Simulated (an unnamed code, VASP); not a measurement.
# One calculation of Fe, two programs

```
CELL_PARAMETERS angstrom
2.21304 0.00000 0.00000
0.00000 2.21304 0.00000
0.00000 0.00000 2.21304
ATOMIC_POSITIONS crystal
Fe 0.00000 0.00000 0.00000
```

Alike in both runs: task single point; functional LDA; k mesh 16 × 16 × 16; occupations fermi-dirac, width 0.1 eV; no spin polarisation.

|  | VASP | unnamed code |
| --- | --- | --- |
| version | VASP 6.6.1 | unnamed code |
| potentials or method | VASP PAW LDA potentials, release 64 (Fe), cutoff 520 eV | plane waves (420 eV) with PAW, scalar-relativistic |
| valence electrons in the cell | 8 | 16 |

|  | VASP | unnamed code | unnamed code less VASP |
| --- | --- | --- | --- |
| pressure (GPa) | -0.8 | 0.0 | +0.81 |

LDA's correlation is that of Perdew and Zunger in VASP and of Perdew and Wang (1992) in the unnamed code. VASP's potentials hold 8 valence electrons a cell and the unnamed code's 16, so a difference there can come from the potentials and not from the codes.

How long it took:

- unnamed code: 1.2 s of wall time on 2 threads of an Arm Neoverse V1.

Each time is that of a single run on a shared host, so it is rough. A time includes anything else that the run computed. The unnamed code was a development build. These times show the scale of the cost.
